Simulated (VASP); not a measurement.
Write the native input for VASP 6.6.1 that does the following.

```yaml
Task: relaxation of cell and atoms
Functional: PBE
Potentials_or_basis: VASP PAW PBE potentials, release 64 (Si, C)
Cutoff: 600 eV
k_mesh: 16 × 16 × 16
Occupations: gaussian, width 0.02 eV
Spin: no spin polarisation
Target_pressure: 75 GPa
Dipole_correction: no
Further_INCAR_settings: ALGO = Normal; EDIFF = 1e-07; IBRION = 2; EDIFFG = -0.004; NSW = 70; ISIF = 3
```

The structure of SiC lies in POSCAR:

```
SiC
1.0
    0.0000000000      2.0296849923      2.0296849923
    2.0296849923      0.0000000000      2.0296849923
    2.0296849923      2.0296849923      0.0000000000
Si C
1 1
Direct
    0.0000000000      0.0000000000      0.0000000000
    0.2500000000      0.2500000000      0.2500000000
```

The input as run:

INCAR

```
ALGO = Normal
EDIFF = 1E-7
EDIFFG = -0.004
ENCUT = 600
GGA = PE
GGA_COMPAT = F
IBRION = 2
ISIF = 3
ISMEAR = 0
LASPH = T
LCHARG = F
LREAL = F
LWAVE = F
NELM = 120
NELMIN = 4
NSW = 70
PREC = Accurate
PSTRESS = 750.0
SIGMA = 0.02
```

KPOINTS

```
k-points
0
Gamma
  16 16 16
```

Potentials or basis: VASP PAW PBE potentials, release 64 (Si, C).

The run is started by

```sh
$ cat potpaw_PBE.64/Si/POTCAR potpaw_PBE.64/C/POTCAR > POTCAR
$ mpirun -np 1 vasp_std > vasp.out
```

It gave:

The relaxed volume is 8.35 Å³/atom and the relaxed cell is a = 2.869 Å, b = 2.869 Å, c = 2.869 Å, α = 60.00°, β = 60.00°, γ = 60.00°. The space group after relaxing (to 0.1 Å) is F-43m (No. 216). The energy change on relaxing (the run minimises the enthalpy) is +3.9 meV/atom and the ionic steps are 3. The pressure after relaxing is 75.0 GPa and the band gap on the k mesh is 1.13 eV (least direct gap 4.72 eV).

Caveat: the cell is relaxed towards a set pressure, so the run minimises the enthalpy, not the energy.

Wall time 33 s on 1 thread of Intel(R) Xeon(R) Processor (Emerald Rapids) (shared host), peak memory 0.15 GiB.
